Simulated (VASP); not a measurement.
A run of VASP 6.6.1 is set up as follows.

File POSCAR:

```
LiCl
1.0
    0.0000000000      2.6634960000      2.6634960000
    2.6634960000      0.0000000000      2.6634960000
    2.6634960000      2.6634960000      0.0000000000
Cl Li
1 1
Direct
    0.5000000000      0.5000000000      0.5000000000
    0.0000000000      0.0000000000      0.0000000000
```

INCAR.step1

```
PREC = Accurate
ENCUT = 830
ISMEAR = 1
SIGMA = 0.0811
LREAL = False
LASPH = True
NELM = 120
GGA = PE
ALGO = Normal
EDIFF = 1E-5
LWAVE = True
LCHARG = False
GGA_COMPAT = False
IBRION = 2
ISIF = 3
EDIFFG = -0.005
NELMIN = 4
NSW = 100
```

Contents of INCAR.step2:

```
PREC = Accurate
ENCUT = 830
EDIFF = 1E-7
ISMEAR = 1
SIGMA = 0.0811
LREAL = False
LASPH = True
NELM = 120
ALGO = Normal
ISIF = 3
LWAVE = False
LCHARG = False
METAGGA = R2SCAN
LMIXTAU = True
IBRION = 2
NSW = 60
EDIFFG = -0.01
ISTART = 1
GGA_COMPAT = False
NELMIN = 4
```

File KPOINTS:

```
Automatic mesh
0
Gamma
  6 6 6
```

Potentials or basis: VASP PAW PBE potentials, release 64 (Cl, Li_sv).

Run with:

```console
$ cat potpaw_PBE.64/Cl/POTCAR potpaw_PBE.64/Li_sv/POTCAR > POTCAR
$ cp INCAR.step1 INCAR
$ mpirun -np 1 vasp_std > vasp.out
$ cp INCAR.step2 INCAR
$ mpirun -np 1 vasp_std > vasp.out
```

Predict the space group after relaxing (to 0.1 Å).

Fm-3m (No. 225).

Estimate the relaxed volume.

16.46 Å³/atom.

Predict the relaxed cell.

a = 3.597 Å, b = 3.597 Å, c = 3.597 Å, α = 60.00°, β = 60.00°, γ = 60.00°.

Step by step:
| step | energy change (eV) | largest force (eV/Å) | pressure (GPa) | volume (Å³) |
| --- | --- | --- | --- | --- |
| 1 | 0.0000 | 0.0000 | -3.53 | 37.79 |
| 2 | -0.0427 | 0.0000 | -2.43 | 35.56 |
| 3 | -0.0634 | 0.0000 | -0.64 | 33.56 |
| 4 | -0.0649 | 0.0000 | 0.07 | 32.91 |

Caveat: the PAW data sets were made with another functional, which shifts forces and pressure a little.

Timing: the r2SCAN cell relaxation behind this (2 atoms in its input) took 4.7 min of wall time on one MPI rank of Intel Xeon 8481C. The host was shared with other jobs, which can slow a run.
